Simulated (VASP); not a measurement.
# LiGe16 (a cell with a defect) in VASP: single point with PBEsol

Aim: the single point of LiGe16 (a cell with a defect) with PBEsol.

All numbers are computed with VASP 6.6.1; they aren't measurements. Logs are shortened: lines on timing, memory, paths and dates and some standing lists are left out, and cuts for length are marked.

### Step 1. The cell of the first run

The cell holds a defect, 17 atoms: a = 8.004 Å, b = 8.004 Å, c = 8.004 Å, α = 60.00°, β = 60.00°, γ = 60.00°.

### Step 2. Single point, PBEsol

INCAR reads:

```
SYSTEM = LiGe16
  PREC = Accurate
  ENCUT = 650
  EDIFF = 1E-6
  ISMEAR = -1
  SIGMA = 0.15
  LREAL = .False.
  LASPH = .True.
  NELM = 120
  ALGO = Normal
  ISIF = 2
  LWAVE = .False.
  LCHARG = .False.
  GGA = PS
  NBANDS = 128
  GGA_COMPAT = .False.
```

KPOINTS reads:

```
regular mesh
0
Gamma
  2 2 2
  0 0 0
```

POSCAR reads:

```
LiGe16
1.0
    0.0000000000      5.6600000000      5.6600000000
    5.6600000000      0.0000000000      5.6600000000
    5.6600000000      5.6600000000      0.0000000000
Ge Li
16 1
Direct
   -0.0527208481     -0.0193992933      0.0364310954
    0.1173851590      0.0920848057      0.1258657244
    0.0274469965     -0.0608038869      0.4886837456
    0.1195848057      0.0542314488      0.6800088339
    0.0097879859      0.4754240283      0.0032332155
    0.0948056537      0.5954416961      0.1634628975
    0.0196643110      0.4558833922      0.5523851590
    0.2128533569      0.5542667845      0.6313692580
    0.4973144876      0.0445053004     -0.0807420495
    0.5672349823      0.1459628975      0.1244257951
    0.4516077739      0.0592402827      0.4854946996
    0.6181625442      0.1986572438      0.5488339223
    0.4535865724      0.5126501767      0.0342402827
    0.6141872792      0.6754770318      0.0895053004
    0.5862632509      0.5637544170      0.4577120141
    0.6551590106      0.6587809187      0.6608303887
    0.9747791519      0.2854858657      0.3684187279
```

Potentials or basis: VASP PAW PBE potentials, release 64 (Ge_d, Li_sv).

Run with:

```sh
$ cat potpaw_PBE.64/Ge_d/POTCAR potpaw_PBE.64/Li_sv/POTCAR > POTCAR
$ mpirun -np 1 vasp_std > vasp.out
```

OUTCAR:

```text
SYSTEM = LiGe16
   PREC = Accurate
   ENCUT = 650
   EDIFF = 1E-6
   ISMEAR = -1
   LREAL = .False.
   LASPH = .True.
   NELM = 120
   ISIF = 2
   GGA = PS

 ion  position               nearest neighbor table
   1  0.947  0.981  0.036-   4 2.36   2 2.45  10 2.50   6 2.52
   2  0.117  0.092  0.126-   3 2.38   1 2.45   5 2.51  17 2.55   9 2.56
   3  0.027  0.939  0.489-  17 2.31   2 2.38   8 2.57   4 2.64  12 2.81
   4  0.120  0.054  0.680-  11 2.32   1 2.36   3 2.64   7 2.64  17 2.67
   5  0.010  0.475  0.003-   6 2.41  17 2.47   8 2.49   2 2.51  14 2.63
   6  0.095  0.595  0.163-  13 2.36   5 2.41   1 2.52  17 2.55   7 2.57
   7  0.020  0.456  0.552-  16 2.46   8 2.47   6 2.57   4 2.64  17 2.68
   8  0.213  0.554  0.631-   7 2.47   5 2.49   3 2.57  15 2.62
   9  0.497  0.045  0.919-  12 2.43  14 2.44  10 2.53   2 2.56
  10  0.567  0.146  0.124-  11 2.38  13 2.41   1 2.50   9 2.53
  11  0.452  0.059  0.485-   4 2.32  10 2.38  12 2.45  16 2.73
  12  0.618  0.199  0.549-   9 2.43  11 2.45  15 2.54  17 2.75   3 2.81
  13  0.454  0.513  0.034-   6 2.36  10 2.41  14 2.52  16 2.54
  14  0.614  0.675  0.090-   9 2.44  13 2.52  15 2.54   5 2.63
  15  0.586  0.564  0.458-  16 2.47  14 2.54  12 2.54   8 2.62  17 2.75
  16  0.655  0.659  0.661-   7 2.46  15 2.47  13 2.54  11 2.73
  17  0.975  0.285  0.368-   3 2.31   5 2.47   2 2.55   6 2.55   4 2.67   7 2.68  12 2.75  15 2.75

  LATTYP: Found a face centered cubic cell.
 ALAT       =    11.3200000000

  Lattice vectors:

 A1 = (   0.0000000000,   5.6600000000,   5.6600000000)
 A2 = (   5.6600000000,   0.0000000000,   5.6600000000)
 A3 = (   5.6600000000,   5.6600000000,   0.0000000000)

Analysis of symmetry for initial positions (statically):
=====================================================================
 Subroutine PRICEL returns:
 Original cell was already a primitive cell.

 Routine SETGRP: Setting up the symmetry group for a
 face centered cubic supercell.

 Subroutine GETGRP returns: Found  1 space group operations
 (whereof  1 operations were pure point group operations)
 out of a pool of 48 trial point group operations.

The static configuration has the point symmetry C_1 .

Analysis of symmetry for dynamics (positions and initial velocities):
=====================================================================
 Subroutine PRICEL returns:
 Original cell was already a primitive cell.

 Routine SETGRP: Setting up the symmetry group for a
 face centered cubic supercell.

 Subroutine GETGRP returns: Found  1 space group operations
 (whereof  1 operations were pure point group operations)
 out of a pool of 48 trial point group operations.

The dynamic configuration has the point symmetry C_1 .

 Subroutine INISYM returns: Found  1 space group operations
 (whereof  1 operations are pure point group operations),
 and found     1 'primitive' translations

----------------------------------------------------------------------------------------

                                     Primitive cell

  volume of cell :     362.6430

  direct lattice vectors                    reciprocal lattice vectors
     0.000000000  5.660000000  5.660000000    -0.088339223  0.088339223  0.088339223
     5.660000000  0.000000000  5.660000000     0.088339223 -0.088339223  0.088339223
     5.660000000  5.660000000  0.000000000     0.088339223  0.088339223 -0.088339223

  length of vectors
     8.004448763  8.004448763  8.004448763     0.153008022  0.153008022  0.153008022

  position of ions in fractional coordinates (direct lattice)
     0.947279152  0.980600707  0.036431095
     0.117385159  0.092084806  0.125865724
     0.027446996  0.939196113  0.488683746
     0.119584806  0.054231449  0.680008834
     0.009787986  0.475424028  0.003233216
     0.094805654  0.595441696  0.163462897
[... 9 lines left out ...]
     0.655159011  0.658780919  0.660830389
     0.974779152  0.285485866  0.368418728

  ion indices of the primitive-cell ions
   primitive index   ion index
                 1           1
                 2           2
                 3           3
                 4           4
                 5           5
                 6           6
[... 9 lines left out ...]
                16          16
                17          17

----------------------------------------------------------------------------------------

 KPOINTS: regular mesh

Automatic generation of k-mesh.
 Grid dimensions read from file:
 generate k-points for:    2    2    2

 Generating k-lattice:

  Cartesian coordinates                     Fractional coordinates (reciprocal lattice)
    -0.044169611  0.044169611  0.044169611     0.500000000  0.000000000  0.000000000
     0.044169611 -0.044169611  0.044169611     0.000000000  0.500000000  0.000000000
     0.044169611  0.044169611 -0.044169611     0.000000000  0.000000000  0.500000000

  Length of vectors
     0.076504011  0.076504011  0.076504011

  Shift w.r.t. Gamma in fractional coordinates (k-lattice)
     0.000000000  0.000000000  0.000000000

 Subroutine IBZKPT returns following result:
 ===========================================

 Found      8 irreducible k-points:

 Following reciprocal coordinates:
            Coordinates               Weight
  0.000000  0.000000  0.000000      1.000000
  0.500000  0.000000  0.000000      1.000000
  0.000000  0.500000  0.000000      1.000000
  0.000000  0.000000  0.500000      1.000000
  0.500000  0.500000  0.500000      1.000000
  0.500000  0.500000  0.000000      1.000000
  0.000000  0.500000  0.500000      1.000000
  0.500000  0.000000  0.500000      1.000000
   k-points           NKPTS =      8   k-points in BZ     NKDIM =      8   number of bands    NBANDS=    128
   number of dos      NEDOS =    301   number of ions     NIONS =     17
   total plane-waves  NPLWV = 343000
   dimension x,y,z NGX =    70 NGY =   70 NGZ =   70
   dimension x,y,z NGXF=   140 NGYF=  140 NGZF=  140
   ions per type =              16   1
   NGX,Y,Z   is equivalent  to a cutoff of  14.54, 14.54, 14.54 a.u.
   NGXF,Y,Z  is equivalent  to a cutoff of  29.08, 29.08, 29.08 a.u.
 SYSTEM =  LiGe16
   PREC   = accura    normal or accurate (medium, high low for compatibility)
   ISTART =      0    job   : 0-new  1-cont  2-samecut
   ICHARG =      2    charge: 1-file 2-atom 10-const
   ISPIN  =      1    spin polarized calculation?
   LNONCOLLINEAR =      F non collinear calculations
   LSORBIT =      F    spin-orbit coupling
   LASPH  =      T    aspherical Exc in radial PAW
   ENCUT  =  650.0 eV  47.77 Ry    6.91 a.u.  16.64 16.64 16.64*2*pi/ulx,y,z
   NELM   =    120;   NELMIN=  2; NELMDL= -5     # of ELM steps
   EDIFF  = 0.1E-05   stopping-criterion for ELM
   LREAL  =      F    real-space projection
[... 7 lines left out ...]
   TEBEG  =    0.0;   TEEND  =   0.0 temperature during run
   PSTRESS=    0.0 pullay stress
   NELECT =     227.0000    total number of electrons
   NUPDOWN=      -1.0000    fix difference up-down
   EMIN   =  10.00;   EMAX   =-10.00  energy-range for DOS
   EFERMI =   0.00;   METHOD = LEGACY
   ISMEAR =    -1;   SIGMA  =   0.15  broadening in eV -4-tet -1-fermi 0-gaus
   EFERMI_NEDOS =   21; number of points for ismear=-14 and -15
   IALGO  =     38    algorithm
   IMIX   =      4    mixing-type and parameters
     AMIX     =   0.40;   BMIX     =  1.00
     AMIX_MAG =   1.60;   BMIX_MAG =  1.00
  volume/ion in A,a.u.               =      21.33       143.96
  Fermi-wavevector in a.u.,A,eV,Ry     =   1.400416  2.646402 26.683264  1.961165
  Thomas-Fermi vector in A             =   2.523379
   LORBIT       =      0    0 simple, 1 ext, 2 COOP (PROOUT), +10 PAW based schemes
   GGA     = PS    functional components
   LHFCALC =     F    Hartree Fock is set to
   AEXX    =    0.0000 exact exchange contribution
   IVDW    =     0    specifies the selected vdW correction
   LEPSILON=     F    determine dielectric tensor
   LRPA    =     F    only Hartree local field effects (RPA)
 non-spin polarized calculation
  energy-cutoff  :      650.00
  volume of cell :      362.64
 maximum number of plane-waves:     13635
 NGX is ok and might be reduce to    70

 number of electron     226.9999992 magnetization

 Free energy of the ion-electron system (eV)
  ---------------------------------------------------
  ext. energy  EPLUGINS =         0.00000000
  ---------------------------------------------------
  free energy    TOTEN  =       -77.13793808 eV

  energy without entropy =      -76.76069356  energy(sigma->0) =      -76.94931582

 E-fermi :   4.9758     XC(G=0): -10.2952

 val. band max:        4.8855423810   @ k =   0.0000   0.0000   0.0000
 cond. band min:       4.9994464822   @ k =   0.5000   0.0000   0.0000
 fundamental gap:      0.1139041012
 Fermi energy:         4.9758005310

 k-point     1 :       0.0000    0.0000    0.0000
  band No.  band energies     occupation
      1     -40.9121      2.00000
      2     -19.8600      2.00000
      3     -19.8324      2.00000
      4     -19.8064      2.00000
      5     -19.7875      2.00000
      6     -19.7761      2.00000
[... 117 lines left out ...]
    124       6.0043      0.00210
    125       7.2386      0.00000

 k-point     2 :       0.5000    0.0000    0.0000
  band No.  band energies     occupation
      1     -40.9121      2.00000
      2     -19.8610      2.00000
      3     -19.8372      2.00000
      4     -19.8098      2.00000
      5     -19.7911      2.00000
      6     -19.7751      2.00000
[... 117 lines left out ...]
    124       7.9295      0.00000
    125       7.9855      0.00000

 k-point     3 :       0.0000    0.5000    0.0000
  band No.  band energies     occupation
      1     -40.9121      2.00000
      2     -19.8605      2.00000
      3     -19.8326      2.00000
      4     -19.8077      2.00000
      5     -19.7926      2.00000
      6     -19.7780      2.00000
[... 117 lines left out ...]
    124       8.0121      0.00000
    125       8.3849      0.00000

 k-point     4 :       0.0000    0.0000    0.5000
  band No.  band energies     occupation
      1     -40.9121      2.00000
      2     -19.8625      2.00000
      3     -19.8402      2.00000
      4     -19.8118      2.00000
      5     -19.7877      2.00000
      6     -19.7707      2.00000
[... 117 lines left out ...]
    124       8.1772      0.00000
    125       8.4696      0.00000

 k-point     5 :       0.5000    0.5000    0.5000
  band No.  band energies     occupation
      1     -40.9121      2.00000
      2     -19.8617      2.00000
      3     -19.8373      2.00000
      4     -19.8106      2.00000
      5     -19.7904      2.00000
      6     -19.7742      2.00000
[... 117 lines left out ...]
    124       8.1353      0.00000
    125       8.2308      0.00000

 k-point     6 :       0.5000    0.5000    0.0000
  band No.  band energies     occupation
      1     -40.9121      2.00000
      2     -19.8613      2.00000
      3     -19.8372      2.00000
      4     -19.8108      2.00000
      5     -19.7923      2.00000
      6     -19.7770      2.00000
[... 117 lines left out ...]
    124       8.4737      0.00000
    125       8.7489      0.00000

 k-point     7 :       0.0000    0.5000    0.5000
  band No.  band energies     occupation
      1     -40.9121      2.00000
      2     -19.8622      2.00000
      3     -19.8400      2.00000
      4     -19.8116      2.00000
      5     -19.7929      2.00000
      6     -19.7736      2.00000
[... 117 lines left out ...]
    124       8.6422      0.00000
    125       8.7397      0.00000

 k-point     8 :       0.5000    0.0000    0.5000
  band No.  band energies     occupation
      1     -40.9121      2.00000
      2     -19.8621      2.00000
      3     -19.8374      2.00000
      4     -19.8105      2.00000
      5     -19.7889      2.00000
      6     -19.7754      2.00000
[... 117 lines left out ...]
    124       8.5648      0.00000
    125       8.6256      0.00000
 [bands above 125 left out]

------------------------ aborting loop because EDIFF is reached ----------------------------------------

  FORCE on cell =-STRESS in cart. coord.  units (eV):
  Direction    XX          YY          ZZ          XY          YZ          ZX
  --------------------------------------------------------------------------------------
  -------------------------------------------------------------------------------------
  Total        5.7614773      3.0430737      4.8926750      2.4070479     -1.5165604     -1.0458940
  in kB       25.4545337     13.4444724     21.6161158     10.6344744     -6.7002499     -4.6208191
  external PRESSURE =      20.1717073 kB  Pullay stress =       0.0000000 kB

 VOLUME and BASIS-vectors are now :
 -----------------------------------------------------------------------------
  energy-cutoff  :      650.00
  volume of cell :      362.64
      direct lattice vectors                 reciprocal lattice vectors
     0.000000000  5.660000000  5.660000000    -0.088339223  0.088339223  0.088339223
     5.660000000  0.000000000  5.660000000     0.088339223 -0.088339223  0.088339223
     5.660000000  5.660000000  0.000000000     0.088339223  0.088339223 -0.088339223

 POSITION                                       TOTAL-FORCE (eV/Angst)
 -----------------------------------------------------------------------------------
      5.75640      5.56780     10.91180         0.334595      0.487363     -0.669034
      1.23360      1.37680      1.18560        -0.815674     -0.325505      0.888478
      8.08180      2.92130      5.47120         0.504603      0.951446     -1.231979
      4.15580      4.52570      0.98380        -0.095130     -1.533776     -0.045758
      2.70920      0.07370      2.74630        -0.210268     -1.154516     -0.159765
      4.29540      1.46180      3.90680         1.282222     -0.009052      0.107808
[... 9 lines left out ...]
      7.46900      7.44850      7.43690         0.798982     -0.691706      0.042205
      3.70110      7.60250      7.13310         0.788127     -0.003471      0.119064
 -----------------------------------------------------------------------------------
    total drift:                               -0.000530      0.000069      0.000081

  FREE ENERGIE OF THE ION-ELECTRON SYSTEM (eV)
  ---------------------------------------------------
  free  energy   TOTEN  =       -77.1379380791 eV

  energy  without entropy=      -76.7606935593  energy(sigma->0) =      -76.94931582
```

Run time: 19 min. Hardware: 1 thread of Intel Xeon Platinum 8559C (Emerald Rapids), shared host; peak memory 0.88 GiB.

Results:

| Property | Result |
| --- | --- |
| Free energy | -77.1379 eV |
| Pressure | 2.0 GPa |
| Largest force | 1.636 eV/Å |
| Band gap on the k mesh | zero (an odd number of electrons rules out a gap without spin polarisation) |

Forces on the atoms (eV/Å):
```
Ge   0.335  0.487 -0.669
Ge  -0.816 -0.326  0.888
Ge   0.505  0.951 -1.232
Ge  -0.095 -1.534 -0.046
Ge  -0.210 -1.155 -0.160
Ge   1.282 -0.009  0.108
Ge  -0.703  0.038 -0.114
Ge   0.179 -0.114  0.396
Ge   0.803  0.216 -0.454
Ge  -0.890 -0.271  0.217
Ge  -0.757  1.416  0.097
Ge  -0.433  0.630  0.232
Ge  -0.255  0.326  1.291
Ge  -0.450  0.815 -0.187
Ge  -0.080 -0.776 -0.530
Ge   0.799 -0.692  0.042
Li   0.788 -0.003  0.119
```

Caveat: the k points lie up to 0.48 Å⁻¹ apart, too coarse for converged energies and pressures of a metal; the PAW data sets were made with another functional, which shifts forces and pressure a little; an odd number of electrons without spin polarisation forces a metal; a magnetic or distorted state may lie lower.

The gap in the log of VASP goes by the Fermi energy; the results here count the filled bands.